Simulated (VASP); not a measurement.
# Mo (Im-3m) in VASP: notebook

Mo is run at these levels: r2SCAN; tasks: single point.

Program: VASP 6.6.1. These are calculated values, not measurements. Logs are shortened: lines on timing, memory, paths and dates and some standing lists are left out, and cuts for length are marked.

## Step 1: The cell of the first run

It takes space group Im-3m (No. 229, cubic). Conventional cell: a = 3.160 Å, b = 3.160 Å, c = 3.160 Å, α = 90.00°, β = 90.00°, γ = 90.00°. Mo (site symmetry m-3m) has 14 Mo at 2.74 to 3.16 Å within 3.6 Å.

## Step 2: Single point, r2SCAN

Contents of POSCAR:

```
Mo
1.0
   -1.5800313575      1.5800313575      1.5800313575
    1.5800313575     -1.5800313575      1.5800313575
    1.5800313575      1.5800313575     -1.5800313575
Mo
1
Direct
    0.0000000000      0.0000000000      0.0000000000
```

Contents of INCAR.step1:

```
PREC     = Accurate       # precision mode
ENCUT    = 550            # plane-wave cutoff, eV
ISMEAR   = -1             # smearing method
SIGMA    = 0.03           # smearing width, eV
LREAL    = False          # projectors in reciprocal space
LASPH    = True           # aspherical terms in the spheres
NELM     = 120            # most SCF steps
NBANDS   = 13             # bands
GGA      = PE             # functional
ALGO     = Normal         # electronic algorithm
EDIFF    = 1E-5           # SCF threshold, eV
LWAVE    = True           # write WAVECAR
LCHARG   = False          # write CHGCAR
GGA_COMPAT= False
```

Contents of INCAR.step2:

```
PREC     = Accurate       # precision mode
ENCUT    = 550            # plane-wave cutoff, eV
EDIFF    = 1E-6           # SCF threshold, eV
ISMEAR   = -1             # smearing method
SIGMA    = 0.03           # smearing width, eV
LREAL    = False          # projectors in reciprocal space
LASPH    = True           # aspherical terms in the spheres
NELM     = 120            # most SCF steps
ALGO     = Normal         # electronic algorithm
ISIF     = 2              # what is computed and relaxed
LWAVE    = False          # write WAVECAR
LCHARG   = False          # write CHGCAR
METAGGA  = R2SCAN         # meta-GGA
LMIXTAU  = True         
NBANDS   = 13             # bands
ISTART   = 1            
GGA_COMPAT= False
```

Contents of KPOINTS:

```
regular mesh
0
Gamma
  16 16 16
```

Potentials or basis: VASP PAW PBE potentials, release 64 (Mo_sv).

Command:

```console
> cat potpaw_PBE.64/Mo_sv/POTCAR > POTCAR
> cp INCAR.step1 INCAR
> mpirun -np 1 vasp_std > vasp.out
> cp INCAR.step2 INCAR
> mpirun -np 1 vasp_std > vasp.out
```

OUTCAR:

```text
PREC = Accurate
   ENCUT = 550
   EDIFF = 1E-6
   ISMEAR = -1
   LREAL = False
   LASPH = True
   NELM = 120
   ISIF = 2
   METAGGA = R2SCAN
   ISTART = 1

 ion  position               nearest neighbor table
   1  0.000  0.000  0.000-

  LATTYP: Found a body centered cubic cell.
 ALAT       =     3.1600627150

  Lattice vectors:

 A1 = (  -1.5800313575,   1.5800313575,   1.5800313575)
 A2 = (   1.5800313575,  -1.5800313575,   1.5800313575)
 A3 = (   1.5800313575,   1.5800313575,  -1.5800313575)

Analysis of symmetry for initial positions (statically):
=====================================================================
 Subroutine PRICEL returns:
 Original cell was already a primitive cell.

 Routine SETGRP: Setting up the symmetry group for a
 body centered cubic supercell.

 Subroutine GETGRP returns: Found 48 space group operations
 (whereof 48 operations were pure point group operations)
 out of a pool of 48 trial point group operations.

The static configuration has the point symmetry O_h .

Analysis of symmetry for dynamics (positions and initial velocities):
=====================================================================
 Subroutine PRICEL returns:
 Original cell was already a primitive cell.

 Routine SETGRP: Setting up the symmetry group for a
 body centered cubic supercell.

 Subroutine GETGRP returns: Found 48 space group operations
 (whereof 48 operations were pure point group operations)
 out of a pool of 48 trial point group operations.

The dynamic configuration has the point symmetry O_h .

 Subroutine INISYM returns: Found 48 space group operations
 (whereof 48 operations are pure point group operations),
 and found     1 'primitive' translations

----------------------------------------------------------------------------------------

                                     Primitive cell

  volume of cell :      15.7782

  direct lattice vectors                    reciprocal lattice vectors
    -1.580031358  1.580031358  1.580031358     0.000000000  0.316449416  0.316449416
     1.580031358 -1.580031358  1.580031358     0.316449416  0.000000000  0.316449416
     1.580031358  1.580031358 -1.580031358     0.316449416  0.316449416  0.000000000

  length of vectors
     2.736694589  2.736694589  2.736694589     0.447527056  0.447527056  0.447527056

  position of ions in fractional coordinates (direct lattice)
     0.000000000  0.000000000  0.000000000

  ion indices of the primitive-cell ions
   primitive index   ion index
                 1           1

----------------------------------------------------------------------------------------

 KPOINTS: regular mesh

Automatic generation of k-mesh.
 Grid dimensions read from file:
 generate k-points for:   16   16   16

 Generating k-lattice:

  Cartesian coordinates                     Fractional coordinates (reciprocal lattice)
     0.000000000  0.019778088  0.019778088     0.062500000  0.000000000  0.000000000
     0.019778088  0.000000000  0.019778088     0.000000000  0.062500000  0.000000000
     0.019778088  0.019778088  0.000000000     0.000000000  0.000000000  0.062500000

  Length of vectors
     0.027970441  0.027970441  0.027970441

  Shift w.r.t. Gamma in fractional coordinates (k-lattice)
     0.000000000  0.000000000  0.000000000

 Subroutine IBZKPT returns following result:
 ===========================================

 Found    145 irreducible k-points:

 Following reciprocal coordinates:
            Coordinates               Weight
  0.000000  0.000000  0.000000      1.000000
  0.062500  0.000000  0.000000     12.000000
  0.125000  0.000000  0.000000     12.000000
  0.187500  0.000000  0.000000     12.000000
  0.250000  0.000000  0.000000     12.000000
  0.312500  0.000000  0.000000     12.000000
[... 16 lines left out ...]
  0.187500  0.187500  0.000000     24.000000
  0.250000  0.187500  0.000000     48.000000
 [... further k-points ...]
   k-points           NKPTS =    145   k-points in BZ     NKDIM =    145   number of bands    NBANDS=     13
   number of dos      NEDOS =    301   number of ions     NIONS =      1
   total plane-waves  NPLWV =  13824
   dimension x,y,z NGX =    24 NGY =   24 NGZ =   24
   dimension x,y,z NGXF=    48 NGYF=   48 NGZF=   48
   ions per type =               1
   NGX,Y,Z   is equivalent  to a cutoff of  14.58, 14.58, 14.58 a.u.
   NGXF,Y,Z  is equivalent  to a cutoff of  29.16, 29.16, 29.16 a.u.
 SYSTEM =  unknown system
   PREC   = accura    normal or accurate (medium, high low for compatibility)
   ISTART =      1    job   : 0-new  1-cont  2-samecut
   ICHARG =      0    charge: 1-file 2-atom 10-const
   ISPIN  =      1    spin polarized calculation?
   LNONCOLLINEAR =      F non collinear calculations
   LSORBIT =      F    spin-orbit coupling
   LASPH  =      T    aspherical Exc in radial PAW
   ENCUT  =  550.0 eV  40.42 Ry    6.36 a.u.   5.23  5.23  5.23*2*pi/ulx,y,z
   NELM   =    120;   NELMIN=  2; NELMDL=  0     # of ELM steps
   EDIFF  = 0.1E-05   stopping-criterion for ELM
   LREAL  =      F    real-space projection
   EDIFFG = 0.1E-04   stopping-criterion for IOM
   NSW    =      0    number of steps for IOM
   IBRION =     -1    ionic relax: 0-MD 1-quasi-New 2-CG
   NFREE  =      0    steps in history (QN), initial steepest desc. (CG)
   ISIF   =      2    stress and relaxation
   ISYM   =      2    0-nonsym 1-usesym 2-fastsym
   POTIM  = 0.5000    time-step for ionic-motion
   TEBEG  =    0.0;   TEEND  =   0.0 temperature during run
   PSTRESS=    0.0 pullay stress
   NELECT =      14.0000    total number of electrons
   NUPDOWN=      -1.0000    fix difference up-down
   EMIN   =  10.00;   EMAX   =-10.00  energy-range for DOS
   EFERMI =   0.00;   METHOD = LEGACY
   ISMEAR =    -1;   SIGMA  =   0.03  broadening in eV -4-tet -1-fermi 0-gaus
   EFERMI_NEDOS =   21; number of points for ismear=-14 and -15
   IALGO  =     38    algorithm
   IMIX   =      4    mixing-type and parameters
     AMIX     =   0.40;   BMIX     =  1.00
     AMIX_MAG =   1.60;   BMIX_MAG =  1.00
  volume/ion in A,a.u.               =      15.78       106.48
  Fermi-wavevector in a.u.,A,eV,Ry     =   1.573132  2.972788 33.670936  2.474744
  Thomas-Fermi vector in A             =   2.674462
   LORBIT       =      0    0 simple, 1 ext, 2 COOP (PROOUT), +10 PAW based schemes
   METAGGA = R2SCAN    functional components
   LHFCALC =     F    Hartree Fock is set to
   AEXX    =    0.0000 exact exchange contribution
   IVDW    =     0    specifies the selected vdW correction
   LEPSILON=     F    determine dielectric tensor
   LRPA    =     F    only Hartree local field effects (RPA)
 non-spin polarized calculation
  energy-cutoff  :      550.00
  volume of cell :       15.78
 maximum number of plane-waves:       476
 NGX is ok and might be reduce to    24
   NGX = 11   NGY = 11   NGZ = 11

 number of electron      14.0000002 magnetization

 Free energy of the ion-electron system (eV)
  ---------------------------------------------------
  ext. energy  EPLUGINS =         0.00000000
  ---------------------------------------------------
  free energy    TOTEN  =       -26.08318247 eV

  energy without entropy =      -26.08201826  energy(sigma->0) =      -26.08260037

 E-fermi :  12.3942     XC(G=0): -14.5761

 val. band max:       12.3881392434   @ k =  -0.1875   0.1875   0.0625
 cond. band min:      12.4178726927   @ k =   0.4375   0.1250   0.0000
 fundamental gap:      0.0297334493
 Fermi energy:        12.3942091258

 k-point     1 :       0.0000    0.0000    0.0000
  band No.  band energies     occupation
      1     -50.8148      2.00000
      2     -23.3096      2.00000
      3     -23.3096      2.00000
      4     -23.3096      2.00000
      5       4.7672      2.00000
      6      10.9976      2.00000
      7      10.9976      2.00000
      8      10.9976      2.00000
      9      14.3018      0.00000
     10      14.3018      0.00000
     11      27.8815      0.00000
     12      27.8815      0.00000
     13      27.8815      0.00000

 k-point     2 :       0.0625    0.0000    0.0000
  band No.  band energies     occupation
      1     -50.8043      2.00000
      2     -23.3693      2.00000
      3     -23.3279      2.00000
      4     -23.3100      2.00000
      5       4.9474      2.00000
      6      10.8953      2.00000
      7      10.9795      2.00000
      8      11.1652      2.00000
      9      14.1497      0.00000
     10      14.3032      0.00000
     11      28.0142      0.00000
     12      28.1844      0.00000
     13      28.2254      0.00000

 k-point     3 :       0.1250    0.0000    0.0000
  band No.  band energies     occupation
      1     -50.7742      2.00000
      2     -23.5375      2.00000
      3     -23.3797      2.00000
      4     -23.3112      2.00000
      5       5.4549      2.00000
      6      10.6164      2.00000
      7      10.8999      2.00000
      8      11.6588      2.00000
      9      13.8392      0.00000
     10      14.3162      0.00000
     11      28.3031      0.00000
     12      29.0217      0.00000
     13      29.0603      0.00000

 k-point     4 :       0.1875    0.0000    0.0000
  band No.  band energies     occupation
      1     -50.7290      2.00000
      2     -23.7838      2.00000
      3     -23.4565      2.00000
      4     -23.3131      2.00000
      5       6.1729      2.00000
      6      10.2293      2.00000
      7      10.7562      2.00000
      8      12.4510      0.26217
      9      13.6483      0.00000
     10      14.3612      0.00000
     11      28.3816      0.00000
     12      29.5962      0.00000
     13      30.4264      0.00000

 k-point     5 :       0.2500    0.0000    0.0000
  band No.  band energies     occupation
      1     -50.6752      2.00000
      2     -24.0670      2.00000
      3     -23.5458      2.00000
      4     -23.3153      2.00000
      5       6.8454      2.00000
      6       9.8111      2.00000
      7      10.7665      2.00000
      8      13.4906      0.00000
      9      13.7023      0.00000
     10      14.4557      0.00000
     11      27.8384      0.00000
     12      29.1801      0.00000
     13      32.1747      0.00000
[... 257 lines left out ...]
 k-point    22 :       0.4375    0.1250    0.0000
  band No.  band energies     occupation
      1     -50.5221      2.00000
      2     -24.7028      2.00000
      3     -23.8487      2.00000
      4     -23.3983      2.00000
      5       7.3278      2.00000
      6       9.0063      2.00000
      7      12.4179      0.62486
      8      14.1194      0.00000
      9      15.4465      0.00000
     10      18.5376      0.00000
     11      24.0832      0.00000
     12      25.6329      0.00000
     13      29.6643      0.00000

 k-point    23 :       0.1875    0.1875    0.0000
  band No.  band energies     occupation
      1     -50.6084      2.00000
      2     -24.3110      2.00000
      3     -23.6614      2.00000
      4     -23.4162      2.00000
      5       7.8414      2.00000
      6       9.6287      2.00000
      7      10.0824      2.00000
      8      13.4128      0.00000
      9      14.9068      0.00000
     10      15.6827      0.00000
     11      27.4189      0.00000
     12      28.5530      0.00000
     13      32.0461      0.00000

 k-point    24 :       0.2500    0.1875    0.0000
  band No.  band energies     occupation
      1     -50.5655      2.00000
      2     -24.4577      2.00000
      3     -23.7835      2.00000
      4     -23.4355      2.00000
      5       8.0274      2.00000
      6       9.3764      2.00000
      7      10.4755      2.00000
      8      13.6349      0.00000
      9      15.0459      0.00000
     10      17.1642      0.00000
     11      26.2063      0.00000
     12      27.6264      0.00000
     13      30.8203      0.00000

 [... further k-points ...]

------------------------ aborting loop because EDIFF is reached ----------------------------------------

  FORCE on cell =-STRESS in cart. coord.  units (eV):
  Direction    XX          YY          ZZ          XY          YZ          ZX
  --------------------------------------------------------------------------------------
  -------------------------------------------------------------------------------------
  Total       -0.1583158     -0.1583158     -0.1583158      0.0000000     -0.0000000      0.0000000
  in kB      -16.0759880    -16.0759880    -16.0759880      0.0000000     -0.0000000      0.0000000
  external PRESSURE =     -16.0759880 kB  Pullay stress =       0.0000000 kB

 VOLUME and BASIS-vectors are now :
 -----------------------------------------------------------------------------
  energy-cutoff  :      550.00
  volume of cell :       15.78
      direct lattice vectors                 reciprocal lattice vectors
    -1.580031358  1.580031358  1.580031358     0.000000000  0.316449416  0.316449416
     1.580031358 -1.580031358  1.580031358     0.316449416  0.000000000  0.316449416
     1.580031358  1.580031358 -1.580031358     0.316449416  0.316449416  0.000000000

 POSITION                                       TOTAL-FORCE (eV/Angst)
 -----------------------------------------------------------------------------------
      0.00000      0.00000      0.00000         0.000000      0.000000      0.000000
 -----------------------------------------------------------------------------------
    total drift:                                0.000000      0.000000     -0.000000

  FREE ENERGIE OF THE ION-ELECTRON SYSTEM (eV)
  ---------------------------------------------------
  free  energy   TOTEN  =       -26.0831824739 eV

  energy  without entropy=      -26.0820182568  energy(sigma->0) =      -26.08260037
```

Run time: 35 s. Hardware: 1 thread of Intel Xeon 6975P-C (Granite Rapids), shared host; peak memory 0.16 GiB.

What came out:

```
Free energy            : -26.0832 eV
Pressure               : -1.6 GPa
Band gap on the k mesh : zero (bands 7 and 8 overlap by 5.49 eV)
```

Levels at points of the mesh, in eV from the Fermi level:
```tsv
k point	band 4	band 5	band 6	band 7	band 8	band 9	band 10	band 11
(0.00, 0.00, 0.00)	-35.70	-7.63	-1.40	-1.40	-1.40	1.91	1.91	15.49
(0.50, 0.00, 0.00)	-35.72	-5.53	-3.53	1.55	1.88	2.57	4.87	12.11
(0.50, 0.50, 0.50)	-36.71	-5.56	-5.56	4.10	4.10	4.10	9.41	9.41
```

Caveat: the PAW data sets were made with another functional, which shifts forces and pressure a little.

## Step 3: Single point, r2SCAN (16.41 Å³/atom)

This run uses another cell than the first one, of 16.41 Å³/atom.

Contents of POSCAR:

```
Mo
1.0
   -1.6008236282      1.6008236282      1.6008236282
    1.6008236282     -1.6008236282      1.6008236282
    1.6008236282      1.6008236282     -1.6008236282
Mo
1
Direct
    0.0000000000      0.0000000000      0.0000000000
```

Contents of INCAR.step1:

```
SYSTEM = Mo
PREC = Accurate ; ENCUT = 550
ISMEAR = -1 ; SIGMA = 0.03
LREAL = .False. ; LASPH = .True.
NELM = 120 ; NBANDS = 13
GGA = PE ; ALGO = Normal
EDIFF = 1E-5 ; LWAVE = .True.
LCHARG = .False. ; GGA_COMPAT = .False.
```

Contents of INCAR.step2:

```
SYSTEM = Mo
PREC = Accurate ; ENCUT = 550
EDIFF = 1E-6 ; ISMEAR = -1
SIGMA = 0.03 ; LREAL = .False.
LASPH = .True. ; NELM = 120
ALGO = Normal ; ISIF = 2
LWAVE = .False. ; LCHARG = .False.
METAGGA = R2SCAN ; LMIXTAU = .True.
NBANDS = 13 ; ISTART = 1
GGA_COMPAT = .False.
```

Contents of KPOINTS:

```
regular mesh
0
Gamma
  16 16 16
  0 0 0
```

Potentials or basis: VASP PAW PBE potentials, release 64 (Mo_sv).

Command:

```console
> cat potpaw_PBE.64/Mo_sv/POTCAR > POTCAR
> cp INCAR.step1 INCAR
> mpirun -np 1 vasp_std > vasp.out
> cp INCAR.step2 INCAR
> mpirun -np 1 vasp_std > vasp.out
```

It took 35 s on 1 thread of Intel Xeon 6975P-C (Granite Rapids), shared host; peak memory 0.16 GiB.

It converged, with:

```
Free energy            : -26.0574 eV
Pressure               : -11.2 GPa
Band gap on the k mesh : zero (bands 7 and 8 overlap by 5.20 eV)
```

Levels at points of the mesh, in eV from the Fermi level:
```
           k point  band 5  band 6  band 7  band 8  band 9  band 10
(0.00, 0.00, 0.00)   -7.48   -1.31   -1.31   -1.31    1.85     1.85
(0.50, 0.00, 0.00)   -5.28   -3.33    1.42    1.80    2.47     4.61
(0.50, 0.50, 0.50)   -5.24   -5.24    3.89    3.89    3.89     9.11
```

Caveat: the cell stands under tension; the PAW data sets were made with another functional, which shifts forces and pressure a little.

The gap in the log of VASP goes by the Fermi energy; the results here count the filled bands.